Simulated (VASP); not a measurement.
# MgS (Fm-3m) in VASP: further runs

MgS is run at these levels: PBE, r2SCAN; tasks: single point.

Everything below comes from runs of VASP 6.6.1. Logs are shortened: lines on timing, memory, paths and dates and some standing lists are left out, and cuts for length are marked.

## Step 1: The cell of the first run

The structure is cubic, space group Fm-3m (No. 225). Conventional cell: a = 5.012 Å, b = 5.012 Å, c = 5.012 Å, α = 90.00°, β = 90.00°, γ = 90.00°. Within 3.3 Å of Mg (site symmetry m-3m) lie 6 S at 2.51 Å. S (site symmetry m-3m) has 6 Mg at 2.51 Å within 3.3 Å.

## Step 2: Single point, PBE, collinear spin, zero start

INCAR reads:

```
SYSTEM = MgS
PREC = Accurate
ENCUT = 600
EDIFF = 1E-6
ISMEAR = 0
SIGMA = 0.02
LREAL = .FALSE.
LASPH = .TRUE.
NELM = 200
ALGO = Normal
ISIF = 2
LWAVE = .FALSE.
LCHARG = .TRUE.
ISPIN = 2
MAGMOM = 0 0
LORBIT = 11
GGA = PE
LELF = .TRUE.
LVHAR = .TRUE.
NBANDS = 15
GGA_COMPAT = .FALSE.
```

KPOINTS reads:

```
Automatic mesh
0
G
  8 8 8
  0 0 0
```

POSCAR reads:

```
MgS
1.0
    0.0000000000      2.5059736406      2.5059736406
    2.5059736406      0.0000000000      2.5059736406
    2.5059736406      2.5059736406      0.0000000000
Mg S
1 1
Direct
    0.5000000000      0.5000000000      0.5000000000
    0.0000000000      0.0000000000      0.0000000000
```

Potentials or basis: VASP PAW PBE potentials, release 64 (Mg, S).

The run is started by

```sh
$ cat potpaw_PBE.64/Mg/POTCAR potpaw_PBE.64/S/POTCAR > POTCAR
$ mpirun -np 1 vasp_std > vasp.out
```

OUTCAR:

```text
SYSTEM = MgS
   PREC = Accurate
   ENCUT = 600
   EDIFF = 1E-6
   ISMEAR = 0
   LREAL = .FALSE.
   LASPH = .TRUE.
   NELM = 200
   ISIF = 2
   ISPIN = 2
   LORBIT = 11
   GGA = PE

 ion  position               nearest neighbor table
   1  0.500  0.500  0.500-   2 2.51   2 2.51   2 2.51   2 2.51   2 2.51   2 2.51
   2  0.000  0.000  0.000-   1 2.51   1 2.51   1 2.51   1 2.51   1 2.51   1 2.51

  LATTYP: Found a face centered cubic cell.
 ALAT       =     5.0119472812

  Lattice vectors:

 A1 = (   0.0000000000,   2.5059736406,   2.5059736406)
 A2 = (   2.5059736406,   0.0000000000,   2.5059736406)
 A3 = (   2.5059736406,   2.5059736406,   0.0000000000)

Analysis of symmetry for initial positions (statically):
=====================================================================
 Subroutine PRICEL returns:
 Original cell was already a primitive cell.

 Routine SETGRP: Setting up the symmetry group for a
 face centered cubic supercell.

 Subroutine GETGRP returns: Found 48 space group operations
 (whereof 48 operations were pure point group operations)
 out of a pool of 48 trial point group operations.

The static configuration has the point symmetry O_h .

Analysis of symmetry for dynamics (positions and initial velocities):
=====================================================================
 Subroutine PRICEL returns:
 Original cell was already a primitive cell.

 Routine SETGRP: Setting up the symmetry group for a
 face centered cubic supercell.

 Subroutine GETGRP returns: Found 48 space group operations
 (whereof 48 operations were pure point group operations)
 out of a pool of 48 trial point group operations.

The dynamic configuration has the point symmetry O_h .

Analysis of structural, dynamic, and magnetic symmetry:
=====================================================================
 Subroutine PRICEL returns:
 Original cell was already a primitive cell.

 Routine SETGRP: Setting up the symmetry group for a
 face centered cubic supercell.

 Subroutine GETGRP returns: Found 48 space group operations
 (whereof 48 operations were pure point group operations)
 out of a pool of 48 trial point group operations.

The overall configuration has the point symmetry O_h .

 Subroutine INISYM returns: Found 48 space group operations
 (whereof 48 operations are pure point group operations),
 and found     1 'primitive' translations

----------------------------------------------------------------------------------------

                                     Primitive cell

  volume of cell :      31.4745

  direct lattice vectors                    reciprocal lattice vectors
     0.000000000  2.505973641  2.505973641    -0.199523248  0.199523248  0.199523248
     2.505973641  0.000000000  2.505973641     0.199523248 -0.199523248  0.199523248
     2.505973641  2.505973641  0.000000000     0.199523248  0.199523248 -0.199523248

  length of vectors
     3.543981909  3.543981909  3.543981909     0.345584403  0.345584403  0.345584403

  position of ions in fractional coordinates (direct lattice)
     0.500000000  0.500000000  0.500000000
     0.000000000  0.000000000  0.000000000

  ion indices of the primitive-cell ions
   primitive index   ion index
                 1           1
                 2           2

----------------------------------------------------------------------------------------

 KPOINTS: Automatic mesh

Automatic generation of k-mesh.
 Grid dimensions read from file:
 generate k-points for:    8    8    8

 Generating k-lattice:

  Cartesian coordinates                     Fractional coordinates (reciprocal lattice)
    -0.024940406  0.024940406  0.024940406     0.125000000  0.000000000  0.000000000
     0.024940406 -0.024940406  0.024940406     0.000000000  0.125000000  0.000000000
     0.024940406  0.024940406 -0.024940406     0.000000000  0.000000000  0.125000000

  Length of vectors
     0.043198050  0.043198050  0.043198050

  Shift w.r.t. Gamma in fractional coordinates (k-lattice)
     0.000000000  0.000000000  0.000000000

 Subroutine IBZKPT returns following result:
 ===========================================

 Found     29 irreducible k-points:

 Following reciprocal coordinates:
            Coordinates               Weight
  0.000000  0.000000  0.000000      1.000000
[... 36 lines left out ...]
   ISPIN  =      2    spin polarized calculation?
   LNONCOLLINEAR =      F non collinear calculations
   LSORBIT =      F    spin-orbit coupling
   LASPH  =      T    aspherical Exc in radial PAW
   ENCUT  =  600.0 eV  44.10 Ry    6.64 a.u.   7.08  7.08  7.08*2*pi/ulx,y,z
   NELM   =    200;   NELMIN=  2; NELMDL= -5     # of ELM steps
   EDIFF  = 0.1E-05   stopping-criterion for ELM
   LREAL  =      F    real-space projection
   EDIFFG = 0.1E-04   stopping-criterion for IOM
   NSW    =      0    number of steps for IOM
   IBRION =     -1    ionic relax: 0-MD 1-quasi-New 2-CG
   NFREE  =      0    steps in history (QN), initial steepest desc. (CG)
   ISIF   =      2    stress and relaxation
   ISYM   =      2    0-nonsym 1-usesym 2-fastsym
   POTIM  = 0.5000    time-step for ionic-motion
   TEBEG  =    0.0;   TEEND  =   0.0 temperature during run
   PSTRESS=    0.0 pullay stress
   NELECT =       8.0000    total number of electrons
   NUPDOWN=      -1.0000    fix difference up-down
   EMIN   =  10.00;   EMAX   =-10.00  energy-range for DOS
   EFERMI =   0.00;   METHOD = LEGACY
   ISMEAR =     0;   SIGMA  =   0.02  broadening in eV -4-tet -1-fermi 0-gaus
   EFERMI_NEDOS =   21; number of points for ismear=-14 and -15
   IALGO  =     38    algorithm
   IMIX   =      4    mixing-type and parameters
     AMIX     =   0.40;   BMIX     =  1.00
     AMIX_MAG =   1.60;   BMIX_MAG =  1.00
  volume/ion in A,a.u.               =      15.74       106.20
  Fermi-wavevector in a.u.,A,eV,Ry     =   1.037015  1.959674 14.631704  1.075400
  Thomas-Fermi vector in A             =   2.171433
   LORBIT       =     11    0 simple, 1 ext, 2 COOP (PROOUT), +10 PAW based schemes
   GGA     = PE    functional components
   LHFCALC =     F    Hartree Fock is set to
   AEXX    =    0.0000 exact exchange contribution
   IVDW    =     0    specifies the selected vdW correction
   LEPSILON=     F    determine dielectric tensor
   LRPA    =     F    only Hartree local field effects (RPA)
 spin polarized calculation
 Gauss-broadening in eV      SIGMA  =   0.02
  energy-cutoff  :      600.00
  volume of cell :       31.47
 maximum number of plane-waves:      1067
   NGX = 15   NGY = 15   NGZ = 15

 number of electron       8.0000001 magnetization      -0.0000000

 number of electron       8.0000001 magnetization       0.0000000

 Free energy of the ion-electron system (eV)
  ---------------------------------------------------
  ext. energy  EPLUGINS =         0.00000000
  ---------------------------------------------------
  free energy    TOTEN  =        -8.36382553 eV

  energy without entropy =       -8.36382553  energy(sigma->0) =       -8.36382553

 E-fermi :   4.9850     XC(G=0): -10.1613

 val. band max:        4.7932543032   @ k =   0.0000   0.0000   0.0000
 cond. band min:       7.8042780261   @ k =   0.5000   0.5000   0.0000
 fundamental gap:      3.0110237229
 Fermi energy:         4.9850185101

 spin component 1

 k-point     1 :       0.0000    0.0000    0.0000
  band No.  band energies     occupation
      1      -8.5667      1.00000
      2       4.7933      1.00000
      3       4.7933      1.00000
      4       4.7933      1.00000
      5       9.4580      0.00000
      6      12.6469      0.00000
      7      12.6469      0.00000
      8      12.6469      0.00000
      9      15.2489      0.00000
     10      15.2489      0.00000
     11      17.5759      0.00000
     12      19.0074      0.00000
     13      19.0074      0.00000
     14      19.0074      0.00000
[... 403 lines left out ...]
      4       3.4253      1.00000
      5      10.6127      0.00000
      6      11.1231      0.00000
      7      13.5638      0.00000
      8      14.7501      0.00000
      9      17.5497      0.00000
     10      19.1306      0.00000
     11      21.0512      0.00000
     12      21.1058      0.00000
     13      24.2262      0.00000
     14      25.7136      0.00000
     15      26.8391      0.00000

 [... further k-points ...]

 spin component 2

 k-point     1 :       0.0000    0.0000    0.0000
  band No.  band energies     occupation
      1      -8.5667      1.00000
      2       4.7933      1.00000
      3       4.7933      1.00000
      4       4.7933      1.00000
      5       9.4580      0.00000
      6      12.6469      0.00000
      7      12.6469      0.00000
      8      12.6469      0.00000
      9      15.2489      0.00000
     10      15.2489      0.00000
     11      17.5759      0.00000
     12      19.0074      0.00000
     13      19.0074      0.00000
     14      19.0074      0.00000
[... 403 lines left out ...]
      4       3.4254      1.00000
      5      10.6127      0.00000
      6      11.1231      0.00000
      7      13.5638      0.00000
      8      14.7501      0.00000
      9      17.5497      0.00000
     10      19.1306      0.00000
     11      21.0512      0.00000
     12      21.1058      0.00000
     13      24.2262      0.00000
     14      25.7136      0.00000
     15      26.8391      0.00000

 [... further k-points ...]

------------------------ aborting loop because EDIFF is reached ----------------------------------------

  FORCE on cell =-STRESS in cart. coord.  units (eV):
  Direction    XX          YY          ZZ          XY          YZ          ZX
  --------------------------------------------------------------------------------------
  -------------------------------------------------------------------------------------
  Total        2.3425978      2.3425978      2.3425978      0.0000000      0.0000000      0.0000000
  in kB      119.2473745    119.2473745    119.2473745      0.0000000      0.0000000      0.0000000
  external PRESSURE =     119.2473745 kB  Pullay stress =       0.0000000 kB

 VOLUME and BASIS-vectors are now :
 -----------------------------------------------------------------------------
  energy-cutoff  :      600.00
  volume of cell :       31.47
      direct lattice vectors                 reciprocal lattice vectors
     0.000000000  2.505973641  2.505973641    -0.199523248  0.199523248  0.199523248
     2.505973641  0.000000000  2.505973641     0.199523248 -0.199523248  0.199523248
     2.505973641  2.505973641  0.000000000     0.199523248  0.199523248 -0.199523248

 POSITION                                       TOTAL-FORCE (eV/Angst)
 -----------------------------------------------------------------------------------
      2.50597      2.50597      2.50597        -0.000000     -0.000000     -0.000000
      0.00000      0.00000      0.00000         0.000000      0.000000      0.000000
 -----------------------------------------------------------------------------------
    total drift:                               -0.000000      0.000000      0.000000

  FREE ENERGIE OF THE ION-ELECTRON SYSTEM (eV)
  ---------------------------------------------------
  free  energy   TOTEN  =        -8.3638255281 eV

  energy  without entropy=       -8.3638255281  energy(sigma->0) =       -8.36382553

 total charge

# of ion       s       p       d       tot
------------------------------------------
    1        0.148   0.154   0.053   0.355
    2        1.314   2.564   0.000   3.878
--------------------------------------------------
tot          1.462   2.719   0.053   4.233

 magnetization (x)

# of ion       s       p       d       tot
------------------------------------------
    1        0.000   0.000   0.000   0.000
    2       -0.000   0.000   0.000   0.000
--------------------------------------------------
tot         -0.000   0.000   0.000   0.000
```

It took 22 s on 1 thread of Intel Xeon (Emerald Rapids), shared host; peak memory 0.18 GiB.

What came out:

```
Free energy                                           : -8.3638 eV
Pressure                                              : 11.9 GPa
Band gap on the k mesh                                : 3.01 eV (least direct gap 4.66 eV)
Net moment                                            : 0.00 μB per cell
Valence electrons inside the program's atomic spheres : Mg 0.35; S 3.88
```

Caveat: the cell stands under pressure.

## Step 3: Single point, PBE

This run uses another cell than the first one, of 17.88 Å³/atom.

INCAR reads:

```
SYSTEM = MgS
PREC = Accurate
ENCUT = 600
EDIFF = 1E-6
ISMEAR = 0
SIGMA = 0.01
LREAL = .FALSE.
LASPH = .TRUE.
NELM = 120
ALGO = Normal
ISIF = 2
LWAVE = .FALSE.
LCHARG = .TRUE.
GGA = PE
LELF = .TRUE.
LVHAR = .TRUE.
NBANDS = 11
GGA_COMPAT = .FALSE.
```

KPOINTS is that of step 2.

POSCAR reads:

```
MgS
1.0
    0.0000000000      2.6149255153      2.6149255153
    2.6149255153      0.0000000000      2.6149255153
    2.6149255153      2.6149255153      0.0000000000
Mg S
1 1
Direct
    0.5000000000      0.5000000000      0.5000000000
    0.0000000000      0.0000000000      0.0000000000
```

Potentials or basis: VASP PAW PBE potentials, release 64 (Mg, S).

The run is started by

```sh
$ cat potpaw_PBE.64/Mg/POTCAR potpaw_PBE.64/S/POTCAR > POTCAR
$ mpirun -np 1 vasp_std > vasp.out
```

Wall time 14 s (1 thread of Intel Xeon 8481C, shared host); peak memory 0.17 GiB.

It converged, with:

```yaml
Free_energy: -8.5033 eV
Pressure: -0.3 GPa
Band_gap_on_the_k_mesh: 2.74 eV (least direct gap 3.59 eV)
```

Levels at points of the mesh, in eV from the valence-band top:
| k point | band 1 | band 2 | band 3 | band 4 | band 5 | band 6 | band 7 | band 8 |
| --- | --- | --- | --- | --- | --- | --- | --- | --- |
| (0.00, 0.00, 0.00) | -12.58 | 0.00 | 0.00 | 0.00 | 3.59 | 7.96 | 7.96 | 7.96 |
| (0.50, 0.00, 0.00) | -11.31 | -4.75 | -0.57 | -0.57 | 4.53 | 6.89 | 6.89 | 9.95 |
| (0.50, 0.50, 0.00) | -10.95 | -4.11 | -1.65 | -1.65 | 2.74 | 4.44 | 11.85 | 12.77 |

## Step 4: Single point, r2SCAN

This run uses another cell than the first one, of 17.88 Å³/atom.

POSCAR reads:

```
MgS
1.0
    0.0000000000      2.6150637132      2.6150637132
    2.6150637132      0.0000000000      2.6150637132
    2.6150637132      2.6150637132      0.0000000000
Mg S
1 1
Direct
    0.5000000000      0.5000000000      0.5000000000
    0.0000000000      0.0000000000      0.0000000000
```

INCAR.step1 reads:

```
ALGO = Normal
EDIFF = 1E-5
ENCUT = 660
GGA = PE
GGA_COMPAT = False
ISMEAR = 0
LASPH = True
LCHARG = False
LREAL = False
LWAVE = True
NBANDS = 11
NELM = 120
PREC = Accurate
SIGMA = 0.02
```

INCAR.step2 reads:

```
ALGO = Normal
EDIFF = 1E-6
ENCUT = 660
GGA_COMPAT = False
ISIF = 2
ISMEAR = 0
ISTART = 1
LASPH = True
LCHARG = True
LELF = True
LMIXTAU = True
LREAL = False
LVHAR = True
LWAVE = False
METAGGA = R2SCAN
NBANDS = 11
NELM = 120
PREC = Accurate
SIGMA = 0.02
```

KPOINTS reads:

```
k-points
0
Gamma
  8 8 8
```

Potentials or basis: VASP PAW PBE potentials, release 64 (Mg, S).

The run is started by

```sh
$ cat potpaw_PBE.64/Mg/POTCAR potpaw_PBE.64/S/POTCAR > POTCAR
$ cp INCAR.step1 INCAR
$ mpirun -np 1 vasp_std > vasp.out
$ cp INCAR.step2 INCAR
$ mpirun -np 1 vasp_std > vasp.out
```

OUTCAR:

```text
EDIFF = 1E-6
   ENCUT = 660
   ISIF = 2
   ISMEAR = 0
   ISTART = 1
   LASPH = True
   LREAL = False
   METAGGA = R2SCAN
   NELM = 120
   PREC = Accurate

 ion  position               nearest neighbor table
   1  0.500  0.500  0.500-   2 2.62   2 2.62   2 2.62   2 2.62   2 2.62   2 2.62
   2  0.000  0.000  0.000-   1 2.62   1 2.62   1 2.62   1 2.62   1 2.62   1 2.62

  LATTYP: Found a face centered cubic cell.
 ALAT       =     5.2301274264

  Lattice vectors:

[... 521 lines left out ...]
 [... further k-points ...]

------------------------ aborting loop because EDIFF is reached ----------------------------------------

  FORCE on cell =-STRESS in cart. coord.  units (eV):
  Direction    XX          YY          ZZ          XY          YZ          ZX
  --------------------------------------------------------------------------------------
  -------------------------------------------------------------------------------------
  Total       -0.3666284     -0.3666284     -0.3666284      0.0000000      0.0000000     -0.0000000
  in kB      -16.4232775    -16.4232775    -16.4232775      0.0000000      0.0000000     -0.0000000
  external PRESSURE =     -16.4232775 kB  Pullay stress =       0.0000000 kB

 VOLUME and BASIS-vectors are now :
 -----------------------------------------------------------------------------
  energy-cutoff  :      660.00
  volume of cell :       35.77
      direct lattice vectors                 reciprocal lattice vectors
     0.000000000  2.615063713  2.615063713    -0.191199930  0.191199930  0.191199930
     2.615063713  0.000000000  2.615063713     0.191199930 -0.191199930  0.191199930
     2.615063713  2.615063713  0.000000000     0.191199930  0.191199930 -0.191199930

 POSITION                                       TOTAL-FORCE (eV/Angst)
 -----------------------------------------------------------------------------------
      2.61506      2.61506      2.61506         0.000000     -0.000000      0.000000
      0.00000      0.00000      0.00000        -0.000000      0.000000      0.000000
 -----------------------------------------------------------------------------------
    total drift:                                0.000000     -0.000000     -0.000000

  FREE ENERGIE OF THE ION-ELECTRON SYSTEM (eV)
  ---------------------------------------------------
  free  energy   TOTEN  =       -15.5077221621 eV

  energy  without entropy=      -15.5077221621  energy(sigma->0) =      -15.50772216
```

OSZICAR.step1:

```text
N       E                     dE             d eps       ncg     rms          rms(c)
DAV:   1     0.177143414848E+02    0.17714E+02   -0.37592E+03   638   0.706E+02
DAV:   2    -0.759561390320E+01   -0.25310E+02   -0.23672E+02   823   0.998E+01
DAV:   3    -0.890750853795E+01   -0.13119E+01   -0.13086E+01   782   0.210E+01
DAV:   4    -0.891537473000E+01   -0.78662E-02   -0.78652E-02   748   0.202E+00
DAV:   5    -0.891543653166E+01   -0.61802E-04   -0.61801E-04   814   0.185E-01    0.434E+00
DAV:   6    -0.854386795905E+01    0.37157E+00   -0.81024E-01   707   0.353E+00    0.339E+00
DAV:   7    -0.850363164610E+01    0.40236E-01   -0.22029E-01   773   0.202E+00    0.225E+00
DAV:   8    -0.850363447273E+01   -0.28266E-05   -0.15757E-02   698   0.759E-01    0.101E+00
DAV:   9    -0.850329791657E+01    0.33656E-03   -0.89424E-04   731   0.170E-01    0.361E-01
DAV:  10    -0.850331250172E+01   -0.14585E-04   -0.26883E-04   742   0.750E-02    0.488E-02
DAV:  11    -0.850330877064E+01    0.37311E-05   -0.22688E-05   699   0.210E-02
   1 F= -.85033088E+01 E0= -.85033088E+01  d E =-.399780E-35
```

Wall time 79 s (1 thread of Intel Xeon 8481C, shared host); peak memory 0.19 GiB.

What came out:

```yaml
Free_energy: -15.5077 eV
Pressure: -1.6 GPa
Band_gap_on_the_k_mesh: 3.40 eV (least direct gap 4.49 eV)
```

Levels at points of the mesh, in eV from the valence-band top:
```tsv
k point	band 1	band 2	band 3	band 4	band 5	band 6	band 7	band 8
(0.00, 0.00, 0.00)	-13.09	0.00	0.00	0.00	4.49	8.54	8.54	8.54
(0.50, 0.00, 0.00)	-11.80	-4.79	-0.60	-0.60	5.19	7.48	7.48	11.06
(0.50, 0.50, 0.00)	-11.43	-4.19	-1.69	-1.69	3.40	4.97	12.98	13.44
```

Caveat: the PAW data sets were made with another functional, which shifts forces and pressure a little. A k mesh can miss the band edges.

## Step 5: Overview

```tsv
level	spin	cell	cutoff (eV)	smearing	gap on the mesh (eV)	pressure (GPa)
PBE	collinear, zero start	a = 3.544 Å, angles 60.0°, 2 atoms	600	gaussian 0.02 eV	3.01	11.9
PBE	off	a = 3.698 Å, angles 60.0°, 2 atoms	600	gaussian 0.01 eV	2.74	-0.3
r2SCAN	off	a = 3.698 Å, angles 60.0°, 2 atoms	660	gaussian 0.02 eV	3.40	-1.6
```

Alike in all rows: task single point; potentials or basis VASP PAW PBE potentials, release 64 (Mg, S); k mesh 8 × 8 × 8.

Caveats: the cell stands under pressure (at least some runs); the PAW data sets were made with another functional, which shifts forces and pressure a little (at least some runs).

Total energies depend on the potentials used, so only differences within one code and one set of settings carry meaning.
